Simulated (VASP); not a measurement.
# HfS2 in VASP: single point with PBEsol+D4

Aim: the single point of HfS2 with PBEsol+D4.

Everything below comes from runs of VASP 6.6.1. Logs are shortened: lines on timing, memory, paths and dates and some standing lists are left out, and cuts for length are marked.

### 1 The cell of the first run

The cell holds a slab with vacuum, 3 atoms: a = 3.523 Å, b = 3.523 Å, c = 24.700 Å, α = 90.00°, β = 90.00°, γ = 120.00°.

### 2 Single point, PBEsol+D4

INCAR

```
SYSTEM = HfS2
PREC = Accurate
ENCUT = 400
EDIFF = 1E-6
ISMEAR = 0
SIGMA = 0.04
LREAL = .False.
LASPH = .True.
NELM = 120
ALGO = Normal
ISIF = 2
LWAVE = .False.
LCHARG = .False.
LDIPOL = .True.
IDIPOL = 3
DIPOL = 0.5 0.5 0.636
GGA = PS
IVDW = 13
NBANDS = 18
GGA_COMPAT = .False.
NELMDL = -8
```

KPOINTS

```
Automatic mesh
0
Gamma
  12 12 1
  0 0 0
```

POSCAR

```
HfS2
1.0
    3.5231397407      0.0000000000      0.0000000000
   -1.7615698703      3.0511285165      0.0000000000
    0.0000000000      0.0000000000     24.7000000000
S Hf
2 1
Direct
    0.3333333333      0.6666666667      0.5756617135
    0.0000000000      0.0000000000      0.6954301105
    0.6666666667      0.3333333333      0.6357355074
```

Potentials or basis: VASP PAW PBE potentials, release 64 (S, Hf_pv).

The run is started by

```
$ cat potpaw_PBE.64/S/POTCAR potpaw_PBE.64/Hf_pv/POTCAR > POTCAR
$ mpirun -np 1 vasp_std > vasp.out
```

OUTCAR:

```text
SYSTEM = HfS2
   PREC = Accurate
   ENCUT = 400
   EDIFF = 1E-6
   ISMEAR = 0
   LREAL = .False.
   LASPH = .True.
   NELM = 120
   ISIF = 2
   GGA = PS
   IVDW = 13
   NELMDL = -8

 ion  position               nearest neighbor table
   1  0.333  0.667  0.576-   3 2.52   3 2.52   3 2.52
   2  0.000  0.000  0.695-   3 2.51   3 2.51   3 2.51
   3  0.667  0.333  0.636-   2 2.51   2 2.51   2 2.51   1 2.52   1 2.52   1 2.52

  LATTYP: Found a hexagonal cell.
 ALAT       =     3.5231397407
 C/A-ratio  =     7.0107920258

  Lattice vectors:

 A1 = (   3.5231397407,   0.0000000000,   0.0000000000)
 A2 = (  -1.7615698703,   3.0511285165,   0.0000000000)
 A3 = (   0.0000000000,   0.0000000000,  24.7000000000)

Analysis of symmetry for initial positions (statically):
=====================================================================
 Subroutine PRICEL returns:
 Original cell was already a primitive cell.

 Routine SETGRP: Setting up the symmetry group for a
 hexagonal supercell.

 Subroutine GETGRP returns: Found  6 space group operations
 (whereof  6 operations were pure point group operations)
 out of a pool of 24 trial point group operations.

The static configuration has the point symmetry C_3v.

Analysis of symmetry for dynamics (positions and initial velocities):
=====================================================================
 Subroutine PRICEL returns:
 Original cell was already a primitive cell.

 Routine SETGRP: Setting up the symmetry group for a
 hexagonal supercell.

 Subroutine GETGRP returns: Found  6 space group operations
 (whereof  6 operations were pure point group operations)
 out of a pool of 24 trial point group operations.

The dynamic configuration has the point symmetry C_3v.

 Subroutine INISYM returns: Found  6 space group operations
 (whereof  6 operations are pure point group operations),
 and found     1 'primitive' translations

----------------------------------------------------------------------------------------

                                     Primitive cell

  volume of cell :     265.5139

  direct lattice vectors                    reciprocal lattice vectors
     3.523139741  0.000000000  0.000000000     0.283837734  0.163873792  0.000000000
    -1.761569870  3.051128516  0.000000000     0.000000000  0.327747584  0.000000000
     0.000000000  0.000000000 24.700000000     0.000000000  0.000000000  0.040485830

  length of vectors
     3.523139741  3.523139741 24.700000000     0.327747584  0.327747584  0.040485830

  position of ions in fractional coordinates (direct lattice)
     0.333333333  0.666666667  0.575661713
     0.000000000  0.000000000  0.695430110
     0.666666667  0.333333333  0.635735507

  ion indices of the primitive-cell ions
   primitive index   ion index
                 1           1
                 2           2
                 3           3

----------------------------------------------------------------------------------------

 KPOINTS: Automatic mesh

Automatic generation of k-mesh.
 Grid dimensions read from file:
 generate k-points for:   12   12    1

 Generating k-lattice:

  Cartesian coordinates                     Fractional coordinates (reciprocal lattice)
     0.023653144  0.013656149  0.000000000     0.083333333  0.000000000  0.000000000
     0.000000000  0.027312299  0.000000000     0.000000000  0.083333333  0.000000000
     0.000000000  0.000000000  0.040485830     0.000000000  0.000000000  1.000000000

  Length of vectors
     0.027312299  0.027312299  0.040485830

  Shift w.r.t. Gamma in fractional coordinates (k-lattice)
     0.000000000  0.000000000  0.000000000

 Subroutine IBZKPT returns following result:
 ===========================================

 Found     19 irreducible k-points:

 Following reciprocal coordinates:
            Coordinates               Weight
  0.000000  0.000000  0.000000      1.000000
  0.083333 -0.000000  0.000000      6.000000
  0.166667  0.000000  0.000000      6.000000
  0.250000  0.000000  0.000000      6.000000
  0.333333  0.000000  0.000000      6.000000
  0.416667  0.000000  0.000000      6.000000
[... 11 lines left out ...]
  0.333333  0.250000  0.000000     12.000000
  0.333333  0.333333  0.000000      2.000000
   k-points           NKPTS =     19   k-points in BZ     NKDIM =     19   number of bands    NBANDS=     18
   number of dos      NEDOS =    301   number of ions     NIONS =      3
   total plane-waves  NPLWV =  93312
   dimension x,y,z NGX =    24 NGY =   24 NGZ =  162
   dimension x,y,z NGXF=    48 NGYF=   48 NGZF=  324
   ions per type =               2   1
   NGX,Y,Z   is equivalent  to a cutoff of  11.32, 11.32, 10.90 a.u.
   NGXF,Y,Z  is equivalent  to a cutoff of  22.65, 22.65, 21.81 a.u.
 SYSTEM =  HfS2
   PREC   = accura    normal or accurate (medium, high low for compatibility)
   ISTART =      0    job   : 0-new  1-cont  2-samecut
   ICHARG =      2    charge: 1-file 2-atom 10-const
   ISPIN  =      1    spin polarized calculation?
   LNONCOLLINEAR =      F non collinear calculations
   LSORBIT =      F    spin-orbit coupling
   LASPH  =      T    aspherical Exc in radial PAW
   ENCUT  =  400.0 eV  29.40 Ry    5.42 a.u.   5.75  5.75 40.28*2*pi/ulx,y,z
   NELM   =    120;   NELMIN=  2; NELMDL= -8     # of ELM steps
   EDIFF  = 0.1E-05   stopping-criterion for ELM
   LREAL  =      F    real-space projection
   EDIFFG = 0.1E-04   stopping-criterion for IOM
   NSW    =      0    number of steps for IOM
   IBRION =     -1    ionic relax: 0-MD 1-quasi-New 2-CG
   NFREE  =      0    steps in history (QN), initial steepest desc. (CG)
   ISIF   =      2    stress and relaxation
   ISYM   =      2    0-nonsym 1-usesym 2-fastsym
   POTIM  = 0.5000    time-step for ionic-motion
   TEBEG  =    0.0;   TEEND  =   0.0 temperature during run
   PSTRESS=    0.0 pullay stress
   NELECT =      22.0000    total number of electrons
   NUPDOWN=      -1.0000    fix difference up-down
   EMIN   =  10.00;   EMAX   =-10.00  energy-range for DOS
   EFERMI =   0.00;   METHOD = LEGACY
   ISMEAR =     0;   SIGMA  =   0.04  broadening in eV -4-tet -1-fermi 0-gaus
   EFERMI_NEDOS =   21; number of points for ismear=-14 and -15
   IALGO  =     38    algorithm
   IMIX   =      4    mixing-type and parameters
     AMIX     =   0.40;   BMIX     =  1.00
     AMIX_MAG =   1.60;   BMIX_MAG =  1.00
  volume/ion in A,a.u.               =      88.50       597.26
  Fermi-wavevector in a.u.,A,eV,Ry     =   0.713707  1.348711  6.930504  0.509378
  Thomas-Fermi vector in A             =   1.801415
   LORBIT       =      0    0 simple, 1 ext, 2 COOP (PROOUT), +10 PAW based schemes
   GGA     = PS    functional components
   LHFCALC =     F    Hartree Fock is set to
   AEXX    =    0.0000 exact exchange contribution
   IVDW    =    13    specifies the selected vdW correction
   LEPSILON=     F    determine dielectric tensor
   LRPA    =     F    only Hartree local field effects (RPA)
 non-spin polarized calculation
 Gauss-broadening in eV      SIGMA  =   0.04
  energy-cutoff  :      400.00
  volume of cell :      265.51
 maximum number of plane-waves:      4840
 NGX is ok and might be reduce to    24
   NGX = 11   NGY = 11   NGZ = 81

 dipolmoment           0.000000      0.000000      0.000000 electrons x Angstroem

 number of electron      21.9999994 magnetization

 dipolmoment           0.000000      0.000000     -0.001840 electrons x Angstroem

 Free energy of the ion-electron system (eV)
  ---------------------------------------------------
  ext. energy  EPLUGINS =         0.00000000
  ---------------------------------------------------
  free energy    TOTEN  =       -24.00269599 eV

  energy without entropy =      -24.00269599  energy(sigma->0) =      -24.00269599

 E-fermi :  -3.5742     XC(G=0):  -2.7814

 val. band max:       -3.7644383414   @ k =   0.0000   0.0000   0.0000
 cond. band min:      -2.9274210527   @ k =   0.5000   0.0000   0.0000
 fundamental gap:      0.8370172887
 Fermi energy:        -3.5742236788

 k-point     1 :       0.0000    0.0000    0.0000
  band No.  band energies     occupation
      1     -34.3368      2.00000
      2     -34.2006      2.00000
      3     -34.2006      2.00000
      4     -16.9780      2.00000
      5     -15.5189      2.00000
      6      -8.3433      2.00000
[... 10 lines left out ...]
     17       1.8857      0.00000
     18       2.0265      0.00000

 k-point     2 :       0.0833   -0.0000    0.0000
  band No.  band energies     occupation
      1     -34.3332      2.00000
      2     -34.2191      2.00000
      3     -34.2048      2.00000
      4     -16.8866      2.00000
      5     -15.5196      2.00000
      6      -8.2396      2.00000
[... 10 lines left out ...]
     17       1.8504      0.00000
     18       2.2060      0.00000

 k-point     3 :       0.1667    0.0000    0.0000
  band No.  band energies     occupation
      1     -34.3233      2.00000
      2     -34.2691      2.00000
      3     -34.2160      2.00000
      4     -16.6295      2.00000
      5     -15.5203      2.00000
      6      -7.9565      2.00000
[... 10 lines left out ...]
     17       2.3571      0.00000
     18       2.6378      0.00000

 k-point     4 :       0.2500    0.0000    0.0000
  band No.  band energies     occupation
      1     -34.3372      2.00000
      2     -34.3088      2.00000
      3     -34.2312      2.00000
      4     -16.2629      2.00000
      5     -15.5107      2.00000
      6      -7.7238      2.00000
[... 10 lines left out ...]
     17       2.9783      0.00000
     18       3.2115      0.00000

 k-point     5 :       0.3333    0.0000    0.0000
  band No.  band energies     occupation
      1     -34.4032      2.00000
      2     -34.2953      2.00000
      3     -34.2464      2.00000
      4     -15.9140      2.00000
      5     -15.4403      2.00000
      6      -8.1239      2.00000
[... 10 lines left out ...]
     17       2.9762      0.00000
     18       3.6472      0.00000

 k-point     6 :       0.4167    0.0000    0.0000
  band No.  band energies     occupation
      1     -34.4511      2.00000
      2     -34.2852      2.00000
      3     -34.2574      2.00000
      4     -15.7623      2.00000
      5     -15.2440      2.00000
      6      -8.7110      2.00000
[... 10 lines left out ...]
     17       2.9016      0.00000
     18       3.0616      0.00000

 k-point     7 :       0.5000    0.0000    0.0000
  band No.  band energies     occupation
      1     -34.4685      2.00000
      2     -34.2815      2.00000
      3     -34.2615      2.00000
      4     -15.7376      2.00000
      5     -15.1289      2.00000
      6      -8.9524      2.00000
[... 10 lines left out ...]
     17       2.5420      0.00000
     18       3.9261      0.00000

 k-point     8 :       0.0833    0.0833    0.0000
  band No.  band energies     occupation
      1     -34.3264      2.00000
      2     -34.2524      2.00000
      3     -34.2133      2.00000
      4     -16.7120      2.00000
      5     -15.5206      2.00000
      6      -8.0427      2.00000
[... 10 lines left out ...]
     17       2.2304      0.00000
     18       2.5065      0.00000
[... 124 lines left out ...]
     17       3.7930      0.00000
     18       4.1142      0.00000

 k-point    15 :       0.3333    0.1667    0.0000
  band No.  band energies     occupation
      1     -34.4340      2.00000
      2     -34.2976      2.00000
      3     -34.2813      2.00000
      4     -15.5977      2.00000
      5     -15.2936      2.00000
      6      -8.4037      2.00000
[... 10 lines left out ...]
     17       3.5099      0.00000
     18       3.9750      0.00000

 k-point    16 :       0.4167    0.1667    0.0000
  band No.  band energies     occupation
      1     -34.4455      2.00000
      2     -34.3044      2.00000
      3     -34.2786      2.00000
      4     -15.5848      2.00000
      5     -15.1863      2.00000
      6      -8.5956      2.00000
[... 10 lines left out ...]
     17       3.5422      0.00000
     18       4.0830      0.00000

 k-point    17 :       0.2500    0.2500    0.0000
  band No.  band energies     occupation
      1     -34.4174      2.00000
      2     -34.3145      2.00000
      3     -34.2814      2.00000
      4     -15.4693      2.00000
      5     -15.4301      2.00000
      6      -8.0825      2.00000
[... 10 lines left out ...]
     17       4.0615      0.00000
     18       4.3679      0.00000

 k-point    18 :       0.3333    0.2500    0.0000
  band No.  band energies     occupation
      1     -34.4194      2.00000
      2     -34.3419      2.00000
      3     -34.2768      2.00000
      4     -15.4443      2.00000
      5     -15.2724      2.00000
      6      -8.1794      2.00000
[... 10 lines left out ...]
     17       4.0844      0.00000
     18       4.5273      0.00000

 k-point    19 :       0.3333    0.3333    0.0000
  band No.  band energies     occupation
      1     -34.3865      2.00000
      2     -34.3858      2.00000
      3     -34.2751      2.00000
      4     -15.3449      2.00000
      5     -15.3077      2.00000
      6      -7.7981      2.00000
[... 10 lines left out ...]
     17       4.1007      0.00000
     18       5.3715      0.00000

------------------------ aborting loop because EDIFF is reached ----------------------------------------

 vacuum level on the upper side and lower side of the slab       (xc-potential included)        -0.023         0.007

  DFT-D4 for vdW energy calculation

  Edisp (eV):   -0.30755

  FORCE on cell =-STRESS in cart. coord.  units (eV):
  Direction    XX          YY          ZZ          XY          YZ          ZX
  --------------------------------------------------------------------------------------
  -------------------------------------------------------------------------------------
  Total       0.98348     0.98348    -0.26464     0.00000    -0.00000     0.00000
  in kB       5.93458     5.93458    -1.59688     0.00000    -0.00000     0.00000
  external pressure =        3.42 kB  Pullay stress =        0.00 kB

 VOLUME and BASIS-vectors are now :
 -----------------------------------------------------------------------------
  energy-cutoff  :      400.00
  volume of cell :      265.51
      direct lattice vectors                 reciprocal lattice vectors
     3.523139741  0.000000000  0.000000000     0.283837734  0.163873792  0.000000000
    -1.761569870  3.051128516  0.000000000     0.000000000  0.327747584  0.000000000
     0.000000000  0.000000000 24.700000000     0.000000000  0.000000000  0.040485830

 POSITION                                       TOTAL-FORCE (eV/Angst)
 -----------------------------------------------------------------------------------
     -0.00000      2.03409     14.21884         0.000000      0.000000      0.127538
      0.00000      0.00000     17.17712        -0.000000     -0.000000     -0.036104
      1.76157      1.01704     15.70267        -0.000000     -0.000000     -0.091434
 -----------------------------------------------------------------------------------
    total drift:                                0.000000     -0.000000     -0.000286

  FREE ENERGIE OF THE ION-ELECTRON SYSTEM (eV)
  ---------------------------------------------------
  free  energy   TOTEN  =       -24.3102502582 eV

  energy  without entropy=      -24.3102502582  energy(sigma->0) =      -24.31025026

 vacuum level on the upper side and lower side of the slab         2.294         2.325
```

It took 89 s on 1 thread of Intel Xeon 8481C, shared host; peak memory 0.29 GiB.

Results:

| Property | Result |
| --- | --- |
| Free energy | -24.3103 eV |
| Largest force | 0.128 eV/Å |
| Band gap on the k mesh | 0.84 eV (least direct gap 1.91 eV) |
| Dispersion energy per atom | -0.103 eV |

Forces on the atoms (eV/Å):
```
S    0.000  0.000  0.128
S    0.000  0.000 -0.036
Hf   0.000  0.000 -0.091
```

Caveat: the PAW data sets were made with another functional, which shifts forces and pressure a little; spin-orbit coupling is left out, which moves the levels of the heavy elements.
